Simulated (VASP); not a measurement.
Input of a VASP 6.6.1 run:

Contents of INCAR:

```
PREC     = Accurate       # precision mode
ENCUT    = 500            # plane-wave cutoff, eV
EDIFF    = 1E-6           # SCF threshold, eV
ISMEAR   = 0              # smearing method
SIGMA    = 0.1            # smearing width, eV
LREAL    = False          # projectors in reciprocal space
LASPH    = True           # aspherical terms in the spheres
NELM     = 120            # most SCF steps
ALGO     = Normal         # electronic algorithm
ISIF     = 2              # what is computed and relaxed
LWAVE    = False          # write WAVECAR
LCHARG   = False          # write CHGCAR
GGA      = PE             # functional
NBANDS   = 12             # bands
GGA_COMPAT= False
```

The input KPOINTS:

```
Automatic mesh
0
Gamma
  18 18 18
```

Contents of POSCAR:

```
Ta
1.0
   -1.6846926665      1.6846926665      1.6846926665
    1.6846926665     -1.6846926665      1.6846926665
    1.6846926665      1.6846926665     -1.6846926665
Ta
1
Direct
    0.0000000000      0.0000000000      0.0000000000
```

Potentials or basis: VASP PAW PBE potentials, release 64 (Ta_pv).

Run with:

```sh
$ cat potpaw_PBE.64/Ta_pv/POTCAR > POTCAR
$ mpirun -np 1 vasp_std > vasp.out
```

Task: Estimate the pressure.

Result: -8.1 GPa.

Task: What does it give for the band gap on the k mesh?

Result: Zero (an odd number of electrons rules out a gap without spin polarisation).

Caveat: the cell stands under tension; spin-orbit coupling is left out, which moves the levels of the heavy elements.

Run time: the PBE single point behind this needed 19 s (wall time) on one MPI rank of Intel Xeon 8481C. The host was shared with other jobs.
